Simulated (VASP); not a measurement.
ScMo, 2 atoms in the cell. The structure is cubic, space group Fm-3m (No. 225). Conventional cell: a = 5.421 Å, b = 5.421 Å, c = 5.421 Å, α = 90.00°, β = 90.00°, γ = 90.00°. Within 3.6 Å of Sc (site symmetry m-3m) lie 6 Mo at 2.71 Å. Mo (site symmetry m-3m) has 6 Sc at 2.71 Å within 3.6 Å. The cell was generated, and may not be a known phase.

* Program: VASP 6.6.1
* Task: single point
* Functional: PBE
* Potentials or basis: VASP PAW PBE potentials, release 64 (Sc_sv, Mo_sv)
* Cutoff: 500 eV
* k mesh: 6 × 6 × 6
* Occupations: gaussian, width 0.1 eV
* Spin: no spin polarisation
* Dipole correction: no
* Further INCAR settings: ALGO = Normal; EDIFF = 1e-06; NBANDS = 20

Potentials or basis: VASP PAW PBE potentials, release 64 (Sc_sv, Mo_sv).

The run is started by

```console
$ cat potpaw_PBE.64/Sc_sv/POTCAR potpaw_PBE.64/Mo_sv/POTCAR > POTCAR
$ mpirun -np 1 vasp_std > vasp.out
```

Hardware: 1 thread of Intel(R) Xeon(R) Processor (Emerald Rapids) (shared host).

Question: Estimate the wall time of this run.

Answer: Run time: 15 s on 1 thread of Intel(R) Xeon(R) Processor (Emerald Rapids) (shared host), peak memory 0.16 GiB. Counts: scf iterations 13, k points 16.
